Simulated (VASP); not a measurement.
# Sc (P6_3/mmc) in VASP: notebook

Sc is run at these levels: PBEsol; tasks: electric field gradients.

Everything below comes from runs of VASP 6.6.1. Logs are shortened: lines on timing, memory, paths and dates and some standing lists are left out, and cuts for length are marked.

## (1) The cell of the first run

The structure is hexagonal, space group P6_3/mmc (No. 194). The conventional cell has a = 3.313 Å, b = 3.313 Å, c = 5.368 Å, α = 90.00°, β = 90.00°, γ = 120.00°. Within 4.3 Å of Sc (site symmetry -6m2) lie 12 Sc at 3.30 to 3.31 Å.

## (2) Electric field gradients, PBEsol, collinear spin (25.51 Å³/atom)

Input file INCAR:

```
ALGO     = Normal         # electronic algorithm
EDIFF    = 1E-8           # SCF threshold, eV
ENCUT    = 400            # plane-wave cutoff, eV
GGA      = PS             # functional
GGA_COMPAT= False        
ISIF     = 2              # what is computed and relaxed
ISMEAR   = -1             # smearing method
ISPIN    = 2              # spin polarisation
LASPH    = True           # aspherical terms in the spheres
LCHARG   = False          # write CHGCAR
LEFG     = True         
LMAXMIX  = 4              # l up to which the mixer works
LORBIT   = 11             # projections on sites
LREAL    = False          # projectors in reciprocal space
LWAVE    = False          # write WAVECAR
MAGMOM   = 1 1            # initial moments
NBANDS   = 22             # bands
NELM     = 200            # most SCF steps
PREC     = Accurate       # precision mode
SIGMA    = 0.08           # smearing width, eV
```

Input file KPOINTS:

```
k-points
0
Gamma
  14 14 8
```

Input file POSCAR:

```
Sc
1.0
    3.3130217784      0.0000000000      0.0000000000
   -1.6565108892      2.8691610234      0.0000000000
    0.0000000000      0.0000000000      5.3678884682
Sc
2
Direct
    0.3333333333      0.6666666667      0.2500000000
    0.6666666667      0.3333333333      0.7500000000
```

Potentials or basis: VASP PAW PBE potentials, release 64 (Sc_sv).

Run with:

```sh
$ cat potpaw_PBE.64/Sc_sv/POTCAR > POTCAR
$ mpirun -np 1 vasp_std > vasp.out
```

OUTCAR:

```text
EDIFF = 1E-8
   ENCUT = 400
   GGA = PS
   ISIF = 2
   ISMEAR = -1
   ISPIN = 2
   LASPH = True
   LORBIT = 11
   LREAL = False
   NELM = 200
   PREC = Accurate

 ion  position               nearest neighbor table
   1  0.333  0.667  0.250-   2 3.30   2 3.30   2 3.30   2 3.30   2 3.30   2 3.30
   2  0.667  0.333  0.750-   1 3.30   1 3.30   1 3.30   1 3.30   1 3.30   1 3.30

  LATTYP: Found a hexagonal cell.
 ALAT       =     3.3130217784
 C/A-ratio  =     1.6202394150

  Lattice vectors:

 A1 = (   3.3130217784,   0.0000000000,   0.0000000000)
 A2 = (  -1.6565108892,   2.8691610234,   0.0000000000)
 A3 = (   0.0000000000,   0.0000000000,   5.3678884682)

Analysis of symmetry for initial positions (statically):
=====================================================================
 Subroutine PRICEL returns:
 Original cell was already a primitive cell.

 Routine SETGRP: Setting up the symmetry group for a
 hexagonal supercell.

 Subroutine GETGRP returns: Found 24 space group operations
 (whereof 12 operations were pure point group operations)
 out of a pool of 24 trial point group operations.

The static configuration has the point symmetry D_3d.
 The point group associated with its full space group is D_6h.

Analysis of symmetry for dynamics (positions and initial velocities):
=====================================================================
 Subroutine PRICEL returns:
 Original cell was already a primitive cell.

 Routine SETGRP: Setting up the symmetry group for a
 hexagonal supercell.

 Subroutine GETGRP returns: Found 24 space group operations
 (whereof 12 operations were pure point group operations)
 out of a pool of 24 trial point group operations.

The dynamic configuration has the point symmetry D_3d.
 The point group associated with its full space group is D_6h.

Analysis of structural, dynamic, and magnetic symmetry:
=====================================================================
 Subroutine PRICEL returns:
 Original cell was already a primitive cell.

 Routine SETGRP: Setting up the symmetry group for a
 hexagonal supercell.

 Subroutine GETGRP returns: Found 24 space group operations
 (whereof 12 operations were pure point group operations)
 out of a pool of 24 trial point group operations.

The overall configuration has the point symmetry D_3d.
 The point group associated with its full space group is D_6h.

 Subroutine INISYM returns: Found 24 space group operations
 (whereof 12 operations are pure point group operations),
 and found     1 'primitive' translations

----------------------------------------------------------------------------------------

                                     Primitive cell

  volume of cell :      51.0250

  direct lattice vectors                    reciprocal lattice vectors
     3.313021778  0.000000000  0.000000000     0.301839247  0.174266971  0.000000000
    -1.656510889  2.869161023  0.000000000     0.000000000  0.348533941  0.000000000
     0.000000000  0.000000000  5.367888468     0.000000000  0.000000000  0.186292991

  length of vectors
     3.313021778  3.313021778  5.367888468     0.348533941  0.348533941  0.186292991

  position of ions in fractional coordinates (direct lattice)
     0.333333333  0.666666667  0.250000000
     0.666666667  0.333333333  0.750000000

  ion indices of the primitive-cell ions
   primitive index   ion index
                 1           1
                 2           2

----------------------------------------------------------------------------------------

 KPOINTS: k-points

Automatic generation of k-mesh.
 Grid dimensions read from file:
 generate k-points for:   14   14    8

 Generating k-lattice:

  Cartesian coordinates                     Fractional coordinates (reciprocal lattice)
     0.021559946  0.012447641  0.000000000     0.071428571 -0.000000000  0.000000000
[... 62 lines left out ...]
   NSW    =      0    number of steps for IOM
   IBRION =     -1    ionic relax: 0-MD 1-quasi-New 2-CG
   NFREE  =      0    steps in history (QN), initial steepest desc. (CG)
   ISIF   =      2    stress and relaxation
   ISYM   =      2    0-nonsym 1-usesym 2-fastsym
   POTIM  = 0.5000    time-step for ionic-motion
   TEBEG  =    0.0;   TEEND  =   0.0 temperature during run
   PSTRESS=    0.0 pullay stress
   NELECT =      22.0000    total number of electrons
   NUPDOWN=      -1.0000    fix difference up-down
   EMIN   =  10.00;   EMAX   =-10.00  energy-range for DOS
   EFERMI =   0.00;   METHOD = LEGACY
   ISMEAR =    -1;   SIGMA  =   0.08  broadening in eV -4-tet -1-fermi 0-gaus
   EFERMI_NEDOS =   21; number of points for ismear=-14 and -15
   IALGO  =     38    algorithm
   IMIX   =      4    mixing-type and parameters
     AMIX     =   0.40;   BMIX     =  1.00
     AMIX_MAG =   1.60;   BMIX_MAG =  1.00
  volume/ion in A,a.u.               =      25.51       172.17
  Fermi-wavevector in a.u.,A,eV,Ry     =   1.236768  2.337152 20.811397  1.529595
  Thomas-Fermi vector in A             =   2.371363
   LORBIT       =     11    0 simple, 1 ext, 2 COOP (PROOUT), +10 PAW based schemes
   GGA     = PS    functional components
   LHFCALC =     F    Hartree Fock is set to
   AEXX    =    0.0000 exact exchange contribution
   IVDW    =     0    specifies the selected vdW correction
   LEPSILON=     F    determine dielectric tensor
   LRPA    =     F    only Hartree local field effects (RPA)
 spin polarized calculation
  energy-cutoff  :      400.00
  volume of cell :       51.02
 maximum number of plane-waves:       966
 NGX is ok and might be reduce to    24

 number of electron      22.0000009 magnetization       0.0002082

 number of electron      22.0000009 magnetization      -0.0006509

 Free energy of the ion-electron system (eV)
  ---------------------------------------------------
  ext. energy  EPLUGINS =         0.00000000
  ---------------------------------------------------
  free energy    TOTEN  =       -13.19802018 eV

  energy without entropy =      -13.10828891  energy(sigma->0) =      -13.15315455

 E-fermi :   3.3851     XC(G=0):  -9.8508

 val. band max:        3.3841557172   @ k =   0.2857   0.1429   0.3750
 cond. band min:       3.3874403503   @ k =   0.4286   0.0714   0.3750
 fundamental gap:      0.0032846331
 Fermi energy:         3.3850938663

 spin component 1

 k-point     1 :       0.0000    0.0000    0.0000
  band No.  band energies     occupation
      1     -45.9151      1.00000
      2     -45.8615      1.00000
      3     -24.7927      1.00000
      4     -24.4859      1.00000
      5     -24.4859      1.00000
      6     -24.4367      1.00000
[... 589 lines left out ...]
     21       9.0491      0.00000
     22      11.8345      0.00000

 [... further k-points ...]

 spin component 2

 k-point     1 :       0.0000    0.0000    0.0000
  band No.  band energies     occupation
      1     -45.9153      1.00000
      2     -45.8616      1.00000
      3     -24.7928      1.00000
      4     -24.4860      1.00000
      5     -24.4860      1.00000
      6     -24.4368      1.00000
[... 589 lines left out ...]
     21       9.0489      0.00000
     22      11.8343      0.00000

 [... further k-points ...]

------------------------ aborting loop because EDIFF is reached ----------------------------------------

  FORCE on cell =-STRESS in cart. coord.  units (eV):
  Direction    XX          YY          ZZ          XY          YZ          ZX
  --------------------------------------------------------------------------------------
  -------------------------------------------------------------------------------------
  Total       -0.9060206     -0.9060206     -1.6956577      0.0000000      0.0000000      0.0000000
  in kB      -28.4489314    -28.4489314    -53.2434365      0.0000000      0.0000000      0.0000000
  external PRESSURE =     -36.7137665 kB  Pullay stress =       0.0000000 kB

 VOLUME and BASIS-vectors are now :
 -----------------------------------------------------------------------------
  energy-cutoff  :      400.00
  volume of cell :       51.02
      direct lattice vectors                 reciprocal lattice vectors
     3.313021778  0.000000000  0.000000000     0.301839247  0.174266971  0.000000000
    -1.656510889  2.869161023  0.000000000     0.000000000  0.348533941  0.000000000
     0.000000000  0.000000000  5.367888468     0.000000000  0.000000000  0.186292991

 POSITION                                       TOTAL-FORCE (eV/Angst)
 -----------------------------------------------------------------------------------
     -0.00000      1.91277      1.34197        -0.000000      0.000000      0.000000
      1.65651      0.95639      4.02592         0.000000     -0.000000      0.000000
 -----------------------------------------------------------------------------------
    total drift:                               -0.000000      0.000000     -0.000000

  FREE ENERGIE OF THE ION-ELECTRON SYSTEM (eV)
  ---------------------------------------------------
  free  energy   TOTEN  =       -13.1980201790 eV

  energy  without entropy=      -13.1082889144  energy(sigma->0) =      -13.15315455

 Electric field gradients (V/A^2)
---------------------------------------------------------------------
 ion       V_xx      V_yy      V_zz      V_xy      V_xz      V_yz
---------------------------------------------------------------------
   1      -2.778    -2.777     5.555     0.001     0.000    -0.000
   2      -2.778    -2.777     5.555     0.001    -0.000     0.000
---------------------------------------------------------------------

 Electric field gradients after diagonalization (V/A^2)
 (convention: |V_zz| > |V_xx| > |V_yy|)
----------------------------------------------------------------------
 ion       V_xx      V_yy      V_zz     asymmetry (V_yy - V_xx)/ V_zz
----------------------------------------------------------------------
   1      -2.778    -2.776     5.555       0.000
   2      -2.778    -2.776     5.555       0.000
----------------------------------------------------------------------

           NMR quadrupolar parameters

 Cq : quadrupolar parameter    Cq=e*Q*V_zz/h
 eta: asymmetry parameters     (V_yy - V_xx)/ V_zz
 Q  : nuclear electric quadrupole moment in mb (millibarn)
----------------------------------------------------------------------
 ion       Cq(MHz)       eta       Q (mb)
----------------------------------------------------------------------
   1       0.013       0.000       1.000
   2       0.013       0.000       1.000
----------------------------------------------------------------------

 total charge

# of ion       s       p       d       tot
------------------------------------------
    1        2.270   6.099   0.980   9.349
    2        2.270   6.099   0.980   9.349
--------------------------------------------------
tot          4.540  12.198   1.960  18.698

 magnetization (x)

# of ion       s       p       d       tot
------------------------------------------
    1       -0.000  -0.000  -0.000  -0.000
    2       -0.000  -0.000  -0.000  -0.000
--------------------------------------------------
tot         -0.000  -0.000  -0.000  -0.000
```

Run time: 89 s. Hardware: 1 thread of Intel Xeon 6975P-C (Granite Rapids), shared host; peak memory 0.25 GiB.

Results:

* Free energy: -13.1980 eV
* Pressure: -3.7 GPa
* Band gap on the k mesh: zero (filled and empty bands overlap)
* Net moment: 0.00 μB per cell
* Largest electric field gradient by atom: Sc +5.6 V/Å²
* Valence electrons inside the program's atomic spheres: Sc 9.35

Electric field gradients, principal values (V/Å²):
```tsv
atom	least	middle	greatest (by size)
1 Sc	-2.776	-2.778	5.555
2 Sc	-2.776	-2.778	5.555
```

Caveat: the cell stands under tension; without QUAD_EFG the Cq values of the log hold for a quadrupole moment of 1 mb, not for the nuclei; the PAW data sets were made with another functional, which shifts forces and pressure a little.

(Continued in part 2 of 2.)
